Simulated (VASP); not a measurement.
A run of VASP 6.6.1 is set up as follows.

File POSCAR:

```
EuSb
1.0
    4.2327103421      0.0000000000      0.0000000000
   -2.1163551710      3.6656346831      0.0000000000
    0.0000000000      0.0000000000      4.4023873614
Eu Sb
1 1
Direct
    0.0000000000      0.0000000000      0.0000000000
    0.6666666667      0.3333333333      0.5000000000
```

Contents of INCAR.step1:

```
SYSTEM = EuSb
  PREC = Accurate
  ENCUT = 800
  ISMEAR = 0
  SIGMA = 0.05
  LREAL = .False.
  LASPH = .True.
  NELM = 300
  NBANDS = 18
  GGA = PE
  ALGO = All
  EDIFF = 1E-5
  LWAVE = .True.
  LCHARG = .False.
  GGA_COMPAT = .False.
  LMAXMIX = 6
  ISEARCH = 1
  KPAR = 4
```

INCAR.step2

```
SYSTEM = EuSb
  PREC = Accurate
  ENCUT = 800
  EDIFF = 1E-6
  ISMEAR = 0
  SIGMA = 0.05
  LREAL = .False.
  LASPH = .True.
  NELM = 300
  ALGO = All
  ISIF = 2
  LWAVE = .False.
  LCHARG = .True.
  METAGGA = R2SCAN
  LMIXTAU = .True.
  LVHAR = .True.
  NBANDS = 18
  ISTART = 1
  GGA_COMPAT = .False.
  LMAXMIX = 6
  ISEARCH = 1
  KPAR = 4
```

File KPOINTS:

```
Automatic mesh
0
Gamma
  10 10 8
  0 0 0
```

Potentials or basis: VASP PAW PBE potentials, release 64 (Eu, Sb).

Command:

```bash
$ cat potpaw_PBE.64/Eu/POTCAR potpaw_PBE.64/Sb/POTCAR > POTCAR
$ cp INCAR.step1 INCAR
$ mpirun -np 4 vasp_std > vasp.out
$ cp INCAR.step2 INCAR
$ mpirun -np 4 vasp_std > vasp.out
```

Problem. Predict the band gap on the k mesh.

Solution. Zero (bands 11 and 12 overlap by 0.04 eV).

Problem. Predict the pressure.

Solution. -3.2 GPa.

Stress tensor (GPa, compression positive):
```
-0.82  0.00  0.00
 0.00 -0.82  0.00
 0.00  0.00 -8.05
```

Caveat: the stress differs along the axes, from -8 to -1 GPa; the PAW data sets were made with another functional, which shifts forces and pressure a little; spin-orbit coupling is left out, which moves the levels of the heavy elements; semilocal functionals describe open f shells poorly, which spoils levels, moments and volumes. Spin polarisation is off, so any magnetic state and its effect on volume and gap are missing.

Cost: the r2SCAN single point behind this (2 atoms in its input) needed 15 min on 4 MPI ranks of Intel Xeon Platinum 8259CL (Skylake/Cascade Lake). The host was shared, so the time is rough.
